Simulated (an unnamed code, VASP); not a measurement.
## Two plane-wave programs on Sr

The input INCAR:

```
SYSTEM = Sr
PREC = Accurate ; ENCUT = 520
EDIFF = 1E-7 ; ISMEAR = 0
SIGMA = 0.15 ; LREAL = .FALSE.
LASPH = .TRUE. ; NELM = 100
ALGO = Fast ; ISIF = 2
LWAVE = .FALSE. ; LCHARG = .FALSE.
NBANDS = 11
```

File KPOINTS:

```
regular mesh
0
G
  14 14 14
  0 0 0
```

The input POSCAR:

```
Sr
1.0
   -2.4977500000      2.4977500000      2.3886250000
    2.4977500000     -2.4977500000      2.3886250000
    2.4977500000      2.4977500000     -2.3886250000
Sr
1
Direct
    0.0000000000      0.0000000000      0.0000000000
```

Input for the unnamed code:

```yaml
crystal:
  lattice:
    - [-2.49775, 2.49775, 2.388625]
    - [2.49775, -2.49775, 2.388625]
    - [2.49775, 2.49775, -2.388625]
  atoms:
    - { symbol: Sr, position: [0.0, 0.0, 0.0] }
basis:
  ecutwfc: 420
kpoints:
  mp_grid: { grid: [14, 14, 14] }
hamiltonian:
  xc: lda
scf:
  occupations: { method: gaussian, width: 0.15 }
output:
  forces: true
  stress: true
  eigenvalues: true
```

Change from the starting cell: strain +0.030 along x and y, -0.015 along z, atoms carried along.

Alike in both runs: task single point; functional LDA; k mesh 14 × 14 × 14; occupations gaussian, width 0.15 eV; no spin polarisation.

|  | VASP | unnamed code |
| --- | --- | --- |
| version | VASP 6.6.1 | unnamed code |
| potentials or method | VASP PAW LDA potentials, release 64 (Sr_sv) | scalar-relativistic, plane waves, PAW |
| plane-wave cutoff (eV) | 520 | 420 |
| valence electrons in the cell | 10 | 10 |

```tsv
	VASP	unnamed code	unnamed code less VASP
gap on the k mesh at the Fermi level (eV)	none	none	-
pressure (GPa)	-2.1	-2.1	+0.01
```

LDA's correlation is that of Perdew and Zunger in VASP and of Perdew and Wang (1992) in the unnamed code. A gap of «none» marks a metal or a gap that the smearing closes.
